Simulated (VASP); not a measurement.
# HfB2 (P6/mmm) in VASP: single point with PBEsol

Aim: the single point of HfB2 with PBEsol.

Program: VASP 6.6.1. These are calculated values, not measurements. Logs are shortened: lines on timing, memory, paths and dates and some standing lists are left out, and cuts for length are marked.

**1. The cell of the first run**

Symmetry: P6/mmm, No. 191, hexagonal system. Conventional cell: a = 3.127 Å, b = 3.127 Å, c = 3.447 Å, α = 90.00°, β = 90.00°, γ = 120.00°. Within 3.3 Å of Hf (site symmetry 6/mmm) lie 12 B at 2.50 Å and 6 Hf at 3.13 Å. Within 2.4 Å of B (site symmetry -6m2) lie 3 B at 1.81 Å.

**2. Single point, PBEsol**

Contents of INCAR:

```
SYSTEM = HfB2
PREC = Accurate
ENCUT = 500
EDIFF = 1E-6
ISMEAR = 0
SIGMA = 0.1
LREAL = .False.
LASPH = .True.
NELM = 120
ALGO = Normal
ISIF = 2
LWAVE = .False.
LCHARG = .True.
GGA = PS
LELF = .True.
LVHAR = .True.
NBANDS = 15
GGA_COMPAT = .False.
```

Contents of KPOINTS:

```
regular mesh
0
Gamma
  15 15 12
  0 0 0
```

Contents of POSCAR:

```
HfB2
1.0
    3.1272667380      0.0000000000      0.0000000000
   -1.5636333690      2.7082924395      0.0000000000
    0.0000000000      0.0000000000      3.4471809820
Hf B
1 2
Direct
    0.0000000000      0.0000000000      0.0000000000
    0.3333333333      0.6666666667      0.5000000000
    0.6666666667      0.3333333333      0.5000000000
```

Potentials or basis: VASP PAW PBE potentials, release 64 (Hf_pv, B).

The run is started by

```bash
cat potpaw_PBE.64/Hf_pv/POTCAR potpaw_PBE.64/B/POTCAR > POTCAR
mpirun -np 1 vasp_std > vasp.out
```

OUTCAR:

```text
SYSTEM = HfB2
   PREC = Accurate
   ENCUT = 500
   EDIFF = 1E-6
   ISMEAR = 0
   LREAL = .False.
   LASPH = .True.
   NELM = 120
   ISIF = 2
   GGA = PS

 ion  position               nearest neighbor table
   1  0.000  0.000  0.000-   2 2.50   3 2.50   2 2.50   3 2.50   2 2.50   2 2.50   3 2.50   3 2.50
                             3 2.50   3 2.50   2 2.50   2 2.50
   2  0.333  0.667  0.500-   3 1.81   3 1.81   3 1.81   1 2.50   1 2.50   1 2.50   1 2.50   1 2.50
                             1 2.50
   3  0.667  0.333  0.500-   2 1.81   2 1.81   2 1.81   1 2.50   1 2.50   1 2.50   1 2.50   1 2.50
                             1 2.50

  LATTYP: Found a hexagonal cell.
 ALAT       =     3.1272667380
 C/A-ratio  =     1.1022983553

  Lattice vectors:

 A1 = (   3.1272667380,   0.0000000000,   0.0000000000)
 A2 = (  -1.5636333690,   2.7082924395,   0.0000000000)
 A3 = (   0.0000000000,   0.0000000000,   3.4471809820)

Analysis of symmetry for initial positions (statically):
=====================================================================
 Subroutine PRICEL returns:
 Original cell was already a primitive cell.

 Routine SETGRP: Setting up the symmetry group for a
 hexagonal supercell.

 Subroutine GETGRP returns: Found 24 space group operations
 (whereof 24 operations were pure point group operations)
 out of a pool of 24 trial point group operations.

The static configuration has the point symmetry D_6h.

Analysis of symmetry for dynamics (positions and initial velocities):
=====================================================================
 Subroutine PRICEL returns:
 Original cell was already a primitive cell.

 Routine SETGRP: Setting up the symmetry group for a
 hexagonal supercell.

 Subroutine GETGRP returns: Found 24 space group operations
 (whereof 24 operations were pure point group operations)
 out of a pool of 24 trial point group operations.

The dynamic configuration has the point symmetry D_6h.

 Subroutine INISYM returns: Found 24 space group operations
 (whereof 24 operations are pure point group operations),
 and found     1 'primitive' translations

----------------------------------------------------------------------------------------

                                     Primitive cell

  volume of cell :      29.1961

  direct lattice vectors                    reciprocal lattice vectors
     3.127266738  0.000000000  0.000000000     0.319768054  0.184618172  0.000000000
    -1.563633369  2.708292440  0.000000000     0.000000000  0.369236344  0.000000000
     0.000000000  0.000000000  3.447180982     0.000000000  0.000000000  0.290092109

  length of vectors
     3.127266738  3.127266738  3.447180982     0.369236344  0.369236344  0.290092109

  position of ions in fractional coordinates (direct lattice)
     0.000000000  0.000000000  0.000000000
     0.333333333  0.666666667  0.500000000
     0.666666667  0.333333333  0.500000000

  ion indices of the primitive-cell ions
   primitive index   ion index
                 1           1
                 2           2
                 3           3

----------------------------------------------------------------------------------------

 KPOINTS: regular mesh

Automatic generation of k-mesh.
 Grid dimensions read from file:
 generate k-points for:   15   15   12

 Generating k-lattice:

  Cartesian coordinates                     Fractional coordinates (reciprocal lattice)
     0.021317870  0.012307878  0.000000000     0.066666667  0.000000000  0.000000000
     0.000000000  0.024615756  0.000000000     0.000000000  0.066666667  0.000000000
     0.000000000  0.000000000  0.024174342     0.000000000  0.000000000  0.083333333

  Length of vectors
     0.024615756  0.024615756  0.024174342

  Shift w.r.t. Gamma in fractional coordinates (k-lattice)
     0.000000000  0.000000000  0.000000000

 Subroutine IBZKPT returns following result:
 ===========================================

 Found    189 irreducible k-points:

 Following reciprocal coordinates:
            Coordinates               Weight
  0.000000  0.000000  0.000000      1.000000
  0.066667  0.000000  0.000000      6.000000
  0.133333  0.000000  0.000000      6.000000
  0.200000  0.000000  0.000000      6.000000
  0.266667  0.000000  0.000000      6.000000
  0.333333  0.000000  0.000000      6.000000
[... 16 lines left out ...]
  0.333333  0.200000  0.000000     12.000000
  0.400000  0.200000  0.000000      6.000000
 [... further k-points ...]
   k-points           NKPTS =    189   k-points in BZ     NKDIM =    189   number of bands    NBANDS=     15
   number of dos      NEDOS =    301   number of ions     NIONS =      3
   total plane-waves  NPLWV =  16128
   dimension x,y,z NGX =    24 NGY =   24 NGZ =   28
   dimension x,y,z NGXF=    48 NGYF=   48 NGZF=   56
   ions per type =               1   2
   NGX,Y,Z   is equivalent  to a cutoff of  12.76, 12.76, 13.50 a.u.
   NGXF,Y,Z  is equivalent  to a cutoff of  25.52, 25.52, 27.01 a.u.
 SYSTEM =  HfB2
   PREC   = accura    normal or accurate (medium, high low for compatibility)
   ISTART =      0    job   : 0-new  1-cont  2-samecut
   ICHARG =      2    charge: 1-file 2-atom 10-const
   ISPIN  =      1    spin polarized calculation?
   LNONCOLLINEAR =      F non collinear calculations
   LSORBIT =      F    spin-orbit coupling
   LASPH  =      T    aspherical Exc in radial PAW
   ENCUT  =  500.0 eV  36.75 Ry    6.06 a.u.   5.70  5.70  6.29*2*pi/ulx,y,z
   NELM   =    120;   NELMIN=  2; NELMDL= -5     # of ELM steps
   EDIFF  = 0.1E-05   stopping-criterion for ELM
   LREAL  =      F    real-space projection
   EDIFFG = 0.1E-04   stopping-criterion for IOM
   NSW    =      0    number of steps for IOM
   IBRION =     -1    ionic relax: 0-MD 1-quasi-New 2-CG
   NFREE  =      0    steps in history (QN), initial steepest desc. (CG)
   ISIF   =      2    stress and relaxation
   ISYM   =      2    0-nonsym 1-usesym 2-fastsym
   POTIM  = 0.5000    time-step for ionic-motion
   TEBEG  =    0.0;   TEEND  =   0.0 temperature during run
   PSTRESS=    0.0 pullay stress
   NELECT =      16.0000    total number of electrons
   NUPDOWN=      -1.0000    fix difference up-down
   EMIN   =  10.00;   EMAX   =-10.00  energy-range for DOS
   EFERMI =   0.00;   METHOD = LEGACY
   ISMEAR =     0;   SIGMA  =   0.10  broadening in eV -4-tet -1-fermi 0-gaus
   EFERMI_NEDOS =   21; number of points for ismear=-14 and -15
   IALGO  =     38    algorithm
   IMIX   =      4    mixing-type and parameters
     AMIX     =   0.40;   BMIX     =  1.00
     AMIX_MAG =   1.60;   BMIX_MAG =  1.00
  volume/ion in A,a.u.               =       9.73        65.67
  Fermi-wavevector in a.u.,A,eV,Ry     =   1.339697  2.531661 24.419580  1.794788
  Thomas-Fermi vector in A             =   2.468069
   LORBIT       =      0    0 simple, 1 ext, 2 COOP (PROOUT), +10 PAW based schemes
   GGA     = PS    functional components
   LHFCALC =     F    Hartree Fock is set to
   AEXX    =    0.0000 exact exchange contribution
   IVDW    =     0    specifies the selected vdW correction
   LEPSILON=     F    determine dielectric tensor
   LRPA    =     F    only Hartree local field effects (RPA)
 non-spin polarized calculation
 Gauss-broadening in eV      SIGMA  =   0.10
  energy-cutoff  :      500.00
  volume of cell :       29.20
 maximum number of plane-waves:       754
 NGX is ok and might be reduce to    24

 number of electron      15.9999999 magnetization

 Free energy of the ion-electron system (eV)
  ---------------------------------------------------
  ext. energy  EPLUGINS =         0.00000000
  ---------------------------------------------------
  free energy    TOTEN  =       -27.86576736 eV

  energy without entropy =      -27.86459765  energy(sigma->0) =      -27.86518250

 E-fermi :   7.7083     XC(G=0): -12.7647

 val. band max:        7.6980087755   @ k =   0.4000   0.1333   0.0000
 cond. band min:       7.7451578965   @ k =   0.1333   0.1333   0.2500
 fundamental gap:      0.0471491210
 Fermi energy:         7.7083396200

 k-point     1 :       0.0000    0.0000    0.0000
  band No.  band energies     occupation
      1     -22.8213      2.00000
      2     -22.3001      2.00000
      3     -22.3001      2.00000
      4      -6.1310      2.00000
      5       4.6302      2.00000
      6       4.7264      2.00000
      7       4.7264      2.00000
      8       4.9950      2.00000
      9      11.7685      0.00000
     10      11.7685      0.00000
     11      12.4986      0.00000
     12      12.4986      0.00000
     13      12.7241      0.00000
     14      12.7241      0.00000
     15      12.8019      0.00000

 k-point     2 :       0.0667    0.0000    0.0000
  band No.  band energies     occupation
      1     -22.8152      2.00000
      2     -22.3376      2.00000
      3     -22.3084      2.00000
      4      -6.0325      2.00000
      5       4.4500      2.00000
      6       4.7249      2.00000
      7       4.7287      2.00000
      8       4.9027      2.00000
      9      11.5762      0.00000
     10      11.6988      0.00000
     11      11.8825      0.00000
     12      11.9038      0.00000
     13      13.1097      0.00000
     14      13.4821      0.00000
     15      13.6205      0.00000

 k-point     3 :       0.1333    0.0000    0.0000
  band No.  band energies     occupation
      1     -22.7981      2.00000
      2     -22.4421      2.00000
      3     -22.3316      2.00000
      4      -5.7447      2.00000
      5       3.7464      2.00000
      6       4.6641      2.00000
      7       4.7079      2.00000
      8       4.9857      2.00000
      9      10.5903      0.00000
     10      11.4958      0.00000
     11      11.5100      0.00000
     12      12.1361      0.00000
     13      13.6582      0.00000
     14      14.3584      0.00000
     15      14.8505      0.00000
[... 343 lines left out ...]
 k-point    23 :       0.3333    0.2000    0.0000
  band No.  band energies     occupation
      1     -22.9965      2.00000
      2     -22.6733      2.00000
      3     -22.6495      2.00000
      4      -2.1958      2.00000
      5      -0.3138      2.00000
      6       1.6752      2.00000
      7       4.0520      2.00000
      8       6.8569      2.00000
      9       7.4700      1.99925
     10       9.9996      0.00000
     11      13.0956      0.00000
     12      14.7484      0.00000
     13      16.2196      0.00000
     14      17.6711      0.00000
     15      17.9726      0.00000

 k-point    24 :       0.4000    0.2000    0.0000
  band No.  band energies     occupation
      1     -23.0115      2.00000
      2     -22.6683      2.00000
      3     -22.6682      2.00000
      4      -1.4673      2.00000
      5      -1.0577      2.00000
      6       1.5674      2.00000
      7       4.0934      2.00000
      8       6.6357      2.00000
      9       7.4309      1.99991
     10      10.7159      0.00000
     11      12.3652      0.00000
     12      14.7160      0.00000
     13      16.7744      0.00000
     14      17.9122      0.00000
     15      18.3549      0.00000

 [... further k-points ...]
[... 5 lines left out ...]
  --------------------------------------------------------------------------------------
  -------------------------------------------------------------------------------------
  Total       -0.0285748     -0.0285748      0.0316373      0.0000000      0.0000000      0.0000000
  in kB       -1.5680829     -1.5680829      1.7361405      0.0000000      0.0000000      0.0000000
  external PRESSURE =      -0.4666751 kB  Pullay stress =       0.0000000 kB

 VOLUME and BASIS-vectors are now :
 -----------------------------------------------------------------------------
  energy-cutoff  :      500.00
  volume of cell :       29.20
      direct lattice vectors                 reciprocal lattice vectors
     3.127266738  0.000000000  0.000000000     0.319768054  0.184618172  0.000000000
    -1.563633369  2.708292440  0.000000000     0.000000000  0.369236344  0.000000000
     0.000000000  0.000000000  3.447180982     0.000000000  0.000000000  0.290092109

 POSITION                                       TOTAL-FORCE (eV/Angst)
 -----------------------------------------------------------------------------------
      0.00000      0.00000      0.00000        -0.000000      0.000000      0.000000
     -0.00000      1.80553      1.72359         0.000000     -0.000000      0.000000
      1.56363      0.90276      1.72359        -0.000000      0.000000      0.000000
 -----------------------------------------------------------------------------------
    total drift:                               -0.000000      0.000000      0.000000

  FREE ENERGIE OF THE ION-ELECTRON SYSTEM (eV)
  ---------------------------------------------------
  free  energy   TOTEN  =       -27.8657673557 eV

  energy  without entropy=      -27.8645976461  energy(sigma->0) =      -27.86518250
```

Run time: 48 s. Hardware: 1 thread of Intel Xeon 8481C, shared host; peak memory 0.2 GiB.

Results:

```yaml
Free_energy: -27.8658 eV
Pressure: 0.0 GPa
Band_gap_on_the_k_mesh: zero (bands 8 and 9 overlap by 0.99 eV)
```

Caveat: the PAW data sets were made with another functional, which shifts forces and pressure a little; spin-orbit coupling is left out, which moves the levels of the heavy elements.

The gap in the log of VASP goes by the Fermi energy; the results here count the filled bands.